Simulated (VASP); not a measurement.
# O in VASP: single point with PBE

Aim: the single point of O with PBE.

Program: VASP 6.6.1. These are calculated values, not measurements. Logs are shortened: lines on timing, memory, paths and dates and some standing lists are left out, and cuts for length are marked.

## 1. The cell of the first run

The cell holds a disordered packing, 20 atoms: a = 7.507 Å, b = 7.507 Å, c = 7.507 Å, α = 90.00°, β = 90.00°, γ = 90.00°.

## 2. Single point, PBE, collinear spin, ferromagnetic start

File INCAR:

```
PREC = Accurate
ENCUT = 1000
EDIFF = 1E-6
ISMEAR = -1
SIGMA = 0.05
LREAL = Auto
LASPH = T
NELM = 200
ALGO = Normal
ISIF = 2
LWAVE = F
LCHARG = F
ISPIN = 2
MAGMOM = 1 1 1 1 1 1 1 1 1 1 1 1 1 1 1 1 1 1 1 1
LORBIT = 11
GGA = PE
NBANDS = 80
GGA_COMPAT = F
```

File KPOINTS:

```
Automatic mesh
0
Gamma
  1 1 1
```

File POSCAR:

```
O
1.0
    7.5066610000      0.0000000000      0.0000000000
    0.0000000000      7.5066610000      0.0000000000
    0.0000000000      0.0000000000      7.5066610000
O
20
Direct
    1.0227680746      0.5516697724      0.9521882553
    0.8740916315      0.4898362239      0.9332015633
    0.9140328371      0.6348767490      0.5455900492
    0.9409103469      0.4899486617      0.4778563381
    0.1382953182      0.2051942416      0.7553539735
    0.1838139795      0.0548031784      0.7157603310
    0.3784935907      0.7746448336      0.4896874166
    0.3003211452      0.7227495208      0.3572702351
    0.4504237578      0.2367007638      0.1344597241
    0.5837353145      0.3256666660      0.1596389450
    0.7070575407      0.9087989843      0.2435271175
    0.8255060538      0.8115782154      0.1901059507
    0.5374431322      0.3569154654      0.7152051079
    0.4971770805      0.3656412421      0.5583204213
    0.4043171387      0.8277057622      0.9653717381
    0.4076114163      0.6679047518      0.9374841619
    1.0801931747      0.1330835295      0.3258298151
    1.0465979060      0.1755549641      0.1730557348
    0.7729211389      0.9845226781      0.8082746618
    0.7214447223      0.9899258960      0.6545523596
```

Potentials or basis: VASP PAW PBE potentials, release 64 (O_h).

On the command line:

```sh
$ cat potpaw_PBE.64/O_h/POTCAR > POTCAR
$ mpirun -np 1 vasp_gam > vasp.out
```

OUTCAR:

```text
PREC = Accurate
   ENCUT = 1000
   EDIFF = 1E-6
   ISMEAR = -1
   LREAL = Auto
   LASPH = T
   NELM = 200
   ISIF = 2
   ISPIN = 2
   LORBIT = 11
   GGA = PE

 ion  position               nearest neighbor table
   1  0.023  0.552  0.952-   2 1.22
   2  0.874  0.490  0.933-   1 1.22
   3  0.914  0.635  0.546-   4 1.22
   4  0.941  0.490  0.478-   3 1.22
   5  0.138  0.205  0.755-   6 1.22
   6  0.184  0.055  0.716-   5 1.22
[... 12 lines left out ...]
  19  0.773  0.985  0.808-  20 1.22
  20  0.721  0.990  0.655-  19 1.22

  LATTYP: Found a simple cubic cell.
 ALAT       =     7.5066610000

  Lattice vectors:

 A1 = (   7.5066610000,   0.0000000000,   0.0000000000)
 A2 = (   0.0000000000,   7.5066610000,   0.0000000000)
 A3 = (   0.0000000000,   0.0000000000,   7.5066610000)

Analysis of symmetry for initial positions (statically):
=====================================================================
 Subroutine PRICEL returns:
 Original cell was already a primitive cell.

 Routine SETGRP: Setting up the symmetry group for a
 simple cubic supercell.

 Subroutine GETGRP returns: Found  1 space group operations
 (whereof  1 operations were pure point group operations)
 out of a pool of 48 trial point group operations.

The static configuration has the point symmetry C_1 .

Analysis of symmetry for dynamics (positions and initial velocities):
=====================================================================
 Subroutine PRICEL returns:
 Original cell was already a primitive cell.

 Routine SETGRP: Setting up the symmetry group for a
 simple cubic supercell.

 Subroutine GETGRP returns: Found  1 space group operations
 (whereof  1 operations were pure point group operations)
 out of a pool of 48 trial point group operations.

The dynamic configuration has the point symmetry C_1 .

Analysis of structural, dynamic, and magnetic symmetry:
=====================================================================
 Subroutine PRICEL returns:
 Original cell was already a primitive cell.

 Routine SETGRP: Setting up the symmetry group for a
 simple cubic supercell.

 Subroutine GETGRP returns: Found  1 space group operations
 (whereof  1 operations were pure point group operations)
 out of a pool of 48 trial point group operations.

The overall configuration has the point symmetry C_1 .

 Subroutine INISYM returns: Found  1 space group operations
 (whereof  1 operations are pure point group operations),
 and found     1 'primitive' translations

----------------------------------------------------------------------------------------

                                     Primitive cell

  volume of cell :     423.0000

  direct lattice vectors                    reciprocal lattice vectors
     7.506661000  0.000000000  0.000000000     0.133215021  0.000000000  0.000000000
     0.000000000  7.506661000  0.000000000     0.000000000  0.133215021  0.000000000
     0.000000000  0.000000000  7.506661000     0.000000000  0.000000000  0.133215021

  length of vectors
     7.506661000  7.506661000  7.506661000     0.133215021  0.133215021  0.133215021

  position of ions in fractional coordinates (direct lattice)
     0.022768075  0.551669772  0.952188255
     0.874091632  0.489836224  0.933201563
     0.914032837  0.634876749  0.545590049
     0.940910347  0.489948662  0.477856338
     0.138295318  0.205194242  0.755353973
     0.183813980  0.054803178  0.715760331
[... 12 lines left out ...]
     0.772921139  0.984522678  0.808274662
     0.721444722  0.989925896  0.654552360

  ion indices of the primitive-cell ions
   primitive index   ion index
                 1           1
                 2           2
                 3           3
                 4           4
                 5           5
                 6           6
[... 12 lines left out ...]
                19          19
                20          20

----------------------------------------------------------------------------------------

 KPOINTS: Automatic mesh

Automatic generation of k-mesh.
 Grid dimensions read from file:
 generate k-points for:    1    1    1

 Generating k-lattice:

  Cartesian coordinates                     Fractional coordinates (reciprocal lattice)
     0.133215021  0.000000000  0.000000000     1.000000000  0.000000000  0.000000000
     0.000000000  0.133215021  0.000000000     0.000000000  1.000000000  0.000000000
     0.000000000  0.000000000  0.133215021     0.000000000  0.000000000  1.000000000

  Length of vectors
     0.133215021  0.133215021  0.133215021

  Shift w.r.t. Gamma in fractional coordinates (k-lattice)
     0.000000000  0.000000000  0.000000000

 Subroutine IBZKPT returns following result:
 ===========================================

 Found      1 irreducible k-points:

 Following reciprocal coordinates:
            Coordinates               Weight
  0.000000  0.000000  0.000000      1.000000
   k-points           NKPTS =      1   k-points in BZ     NKDIM =      1   number of bands    NBANDS=     80
   number of dos      NEDOS =    301   number of ions     NIONS =     20
   total plane-waves  NPLWV = 512000
   dimension x,y,z NGX =    80 NGY =   80 NGZ =   80
   dimension x,y,z NGXF=   160 NGYF=  160 NGZF=  160
   ions per type =              20
   NGX,Y,Z   is equivalent  to a cutoff of  17.72, 17.72, 17.72 a.u.
   NGXF,Y,Z  is equivalent  to a cutoff of  35.43, 35.43, 35.43 a.u.
 SYSTEM =  unknown system
   PREC   = accura    normal or accurate (medium, high low for compatibility)
   ISTART =      0    job   : 0-new  1-cont  2-samecut
   ICHARG =      2    charge: 1-file 2-atom 10-const
   ISPIN  =      2    spin polarized calculation?
   LNONCOLLINEAR =      F non collinear calculations
   LSORBIT =      F    spin-orbit coupling
   LASPH  =      T    aspherical Exc in radial PAW
   ENCUT  = 1000.0 eV  73.50 Ry    8.57 a.u.  19.36 19.36 19.36*2*pi/ulx,y,z
   NELM   =    200;   NELMIN=  2; NELMDL= -5     # of ELM steps
   EDIFF  = 0.1E-05   stopping-criterion for ELM
   LREAL  =      T    real-space projection
   EDIFFG = 0.1E-04   stopping-criterion for IOM
   NSW    =      0    number of steps for IOM
   IBRION =     -1    ionic relax: 0-MD 1-quasi-New 2-CG
   NFREE  =      0    steps in history (QN), initial steepest desc. (CG)
   ISIF   =      2    stress and relaxation
   ISYM   =      2    0-nonsym 1-usesym 2-fastsym
   POTIM  = 0.5000    time-step for ionic-motion
   TEBEG  =    0.0;   TEEND  =   0.0 temperature during run
   PSTRESS=    0.0 pullay stress
   NELECT =     120.0000    total number of electrons
   NUPDOWN=      -1.0000    fix difference up-down
   EMIN   =  10.00;   EMAX   =-10.00  energy-range for DOS
   EFERMI =   0.00;   METHOD = LEGACY
   ISMEAR =    -1;   SIGMA  =   0.05  broadening in eV -4-tet -1-fermi 0-gaus
   EFERMI_NEDOS =   21; number of points for ismear=-14 and -15
   IALGO  =     38    algorithm
   IMIX   =      4    mixing-type and parameters
     AMIX     =   0.40;   BMIX     =  1.00
     AMIX_MAG =   1.60;   BMIX_MAG =  1.00
  volume/ion in A,a.u.               =      21.15       142.73
  Fermi-wavevector in a.u.,A,eV,Ry     =   1.075693  2.032765 15.743518  1.157116
  Thomas-Fermi vector in A             =   2.211557
   LORBIT       =     11    0 simple, 1 ext, 2 COOP (PROOUT), +10 PAW based schemes
   GGA     = PE    functional components
   LHFCALC =     F    Hartree Fock is set to
   AEXX    =    0.0000 exact exchange contribution
   IVDW    =     0    specifies the selected vdW correction
   LEPSILON=     F    determine dielectric tensor
   LRPA    =     F    only Hartree local field effects (RPA)
 spin polarized calculation
  energy-cutoff  :     1000.00
  volume of cell :      423.00
 maximum number of plane-waves:     15276
 NGX is ok and might be reduce to    80

 number of electron     120.0000006 magnetization      20.0000007

 Free energy of the ion-electron system (eV)
  ---------------------------------------------------
  ext. energy  EPLUGINS =         0.00000000
  ---------------------------------------------------
  free energy    TOTEN  =      -100.56219751 eV

  energy without entropy =     -100.56219741  energy(sigma->0) =     -100.56219746

 E-fermi :  -1.9774     XC(G=0):  -6.5388

 val. band max:       -2.8463653546   @ k =   0.0000   0.0000   0.0000
 cond. band min:      -1.1321425671   @ k =   0.0000   0.0000   0.0000
 fundamental gap:      1.7142227874
 Fermi energy:        -1.9773626178

 spin component 1

 k-point     1 :       0.0000    0.0000    0.0000
  band No.  band energies     occupation
      1     -29.0255      1.00000
      2     -28.9965      1.00000
      3     -28.9851      1.00000
      4     -28.9719      1.00000
      5     -28.9623      1.00000
      6     -28.9523      1.00000
[... 64 lines left out ...]
     71       3.5179      0.00000
     72       4.7169      0.00000
 Fermi energy:        -1.9773626178

 spin component 2

 k-point     1 :       0.0000    0.0000    0.0000
  band No.  band energies     occupation
      1     -27.8399      1.00000
      2     -27.8097      1.00000
      3     -27.7990      1.00000
      4     -27.7842      1.00000
      5     -27.7745      1.00000
      6     -27.7641      1.00000
[... 64 lines left out ...]
     71       3.8746      0.00000
     72       5.2471      0.00000
 [bands above 72 left out]

------------------------ aborting loop because EDIFF is reached ----------------------------------------

  FORCE on cell =-STRESS in cart. coord.  units (eV):
  Direction    XX          YY          ZZ          XY          YZ          ZX
  --------------------------------------------------------------------------------------
  -------------------------------------------------------------------------------------
  Total        1.5250918      1.6535523      1.7555546     -0.0418435      0.0136459      0.0110925
  in kB        5.7765182      6.2630821      6.6494316     -0.1584887      0.0516860      0.0420144
  external PRESSURE =       6.2296773 kB  Pullay stress =       0.0000000 kB

 VOLUME and BASIS-vectors are now :
 -----------------------------------------------------------------------------
  energy-cutoff  :     1000.00
  volume of cell :      423.00
      direct lattice vectors                 reciprocal lattice vectors
     7.506661000  0.000000000  0.000000000     0.133215021  0.000000000  0.000000000
     0.000000000  7.506661000  0.000000000     0.000000000  0.133215021  0.000000000
     0.000000000  0.000000000  7.506661000     0.000000000  0.000000000  0.133215021

 POSITION                                       TOTAL-FORCE (eV/Angst)
 -----------------------------------------------------------------------------------
      0.17091      4.14120      7.14775         0.071960      0.035098      0.015787
      6.56151      3.67703      7.00523        -0.063258     -0.020010     -0.005899
      6.86133      4.76580      4.09556         0.000851      0.019612      0.016655
      7.06310      3.67788      3.58711        -0.005867     -0.027348     -0.023465
      1.03814      1.54032      5.67019        -0.040777      0.132429      0.030041
      1.37983      0.41139      5.37297         0.031562     -0.123617     -0.034560
[... 12 lines left out ...]
      5.80206      7.39048      6.06744         0.014830     -0.005864      0.060981
      5.41564      7.43104      4.91350        -0.017700      0.000871     -0.055579
 -----------------------------------------------------------------------------------
    total drift:                                0.003882      0.003697     -0.002650

  FREE ENERGIE OF THE ION-ELECTRON SYSTEM (eV)
  ---------------------------------------------------
  free  energy   TOTEN  =      -100.5621975097 eV

  energy  without entropy=     -100.5621974069  energy(sigma->0) =     -100.56219746

 total charge

# of ion       s       p       d       tot
------------------------------------------
    1        1.090   2.219   0.000   3.309
    2        1.090   2.219   0.000   3.309
    3        1.089   2.219   0.000   3.309
    4        1.090   2.218   0.000   3.308
    5        1.089   2.221   0.000   3.310
    6        1.090   2.220   0.000   3.309
[... 12 lines left out ...]
   19        1.089   2.219   0.000   3.309
   20        1.090   2.219   0.000   3.308
--------------------------------------------------
tot         21.791  44.380   0.000  66.171

 magnetization (x)

# of ion       s       p       d       tot
------------------------------------------
    1        0.014   0.606   0.000   0.620
    2        0.014   0.608   0.000   0.622
    3        0.013   0.607   0.000   0.620
    4        0.014   0.607   0.000   0.621
    5        0.013   0.607   0.000   0.620
    6        0.014   0.608   0.000   0.622
[... 12 lines left out ...]
   19        0.013   0.607   0.000   0.621
   20        0.014   0.607   0.000   0.621
--------------------------------------------------
tot          0.272  12.146   0.000  12.418
```

Run time: 1.9 min. Hardware: 1 thread of AMD EPYC 9R45 (Zen 5), shared host; peak memory 1.2 GiB.

Results:

| Item | Value |
| --- | --- |
| Free energy | -100.5622 eV |
| Pressure | 0.6 GPa |
| Largest force | 0.142 eV/Å |
| Net moment | 20.00 μB per cell |
| Site moments | O +0.62 μB |
| Valence electrons inside the program's atomic spheres | O 3.31 |

Forces on the atoms (eV/Å):
```
O    0.072  0.035  0.016
O   -0.063 -0.020 -0.006
O    0.001  0.020  0.017
O   -0.006 -0.027 -0.023
O   -0.041  0.132  0.030
O    0.032 -0.124 -0.035
O    0.003 -0.002  0.012
O   -0.007 -0.017 -0.004
O   -0.048 -0.019 -0.011
O    0.050  0.025  0.002
O   -0.009  0.011  0.015
O   -0.002  0.005  0.001
O    0.025 -0.010  0.058
O   -0.017  0.003 -0.069
O   -0.011  0.049  0.003
O    0.016 -0.046 -0.005
O    0.028 -0.035  0.100
O   -0.019  0.025 -0.106
O    0.015 -0.006  0.061
O   -0.018  0.001 -0.056
```

Caveat: the k points lie up to 0.84 Å⁻¹ apart, too coarse for converged energies, forces and pressures.
